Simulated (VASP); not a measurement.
Input of a VASP 6.6.1 run:

INCAR

```
SYSTEM = Na3Sb2
PREC = Accurate ; ENCUT = 520
EDIFF = 1E-6 ; ISMEAR = 0
SIGMA = 0.1 ; LREAL = .False.
LASPH = .True. ; NELM = 100
ALGO = Fast ; ISIF = 2
LWAVE = .False. ; LCHARG = .True.
GGA = PE ; LELF = .True.
LVHAR = .True. ; NBANDS = 42
```

File KPOINTS:

```
regular mesh
0
Gamma
  6 6 6
  0 0 0
```

The input POSCAR:

```
Na3Sb2
1.0
    4.5616634420      2.6336776162      4.2639119263
   -4.5616634420      2.6336776162      4.2639119263
    0.0000000000     -5.2673552324      4.2639119262
Na Sb
6 4
Direct
    0.0717845615      0.4282154385      0.7500000000
    0.7500000000      0.0717845615      0.4282154385
    0.4282154385      0.7500000000      0.0717845615
    0.9282154385      0.5717845615      0.2500000000
    0.2500000000      0.9282154385      0.5717845615
    0.5717845615      0.2500000000      0.9282154385
    0.8645636056      0.8645636056      0.8645636056
    0.6354363944      0.6354363944      0.6354363944
    0.1354363944      0.1354363944      0.1354363944
    0.3645636056      0.3645636056      0.3645636056
```

Potentials or basis: VASP PAW PBE potentials, release 64 (Na_pv, Sb).

The run is started by

```sh
$ cat potpaw_PBE.64/Na_pv/POTCAR potpaw_PBE.64/Sb/POTCAR > POTCAR
$ mpirun -np 1 vasp_std > vasp.out
```

Question: Predict the band gap on the k mesh.

Answer: Zero (bands 31 and 32 overlap by 0.91 eV).

Question: Predict the largest force.

Answer: 0.022 eV/Å.

Forces on the atoms (eV/Å):
```
Na   0.002  0.000  0.000
Na  -0.001  0.002  0.000
Na  -0.001 -0.002  0.000
Na  -0.002  0.000  0.000
Na   0.001 -0.002  0.000
Na   0.001  0.002  0.000
Sb   0.000  0.000  0.022
Sb   0.000  0.000 -0.022
Sb   0.000  0.000 -0.022
Sb   0.000  0.000  0.022
```

Caveat: spin-orbit coupling is left out, which moves the levels of the heavy elements.

The PBE single point behind this (10 atoms in its input) took 3.7 min of wall time on one MPI rank of Intel Xeon 6975P-C (Granite Rapids). The host was shared, so the time is rough.
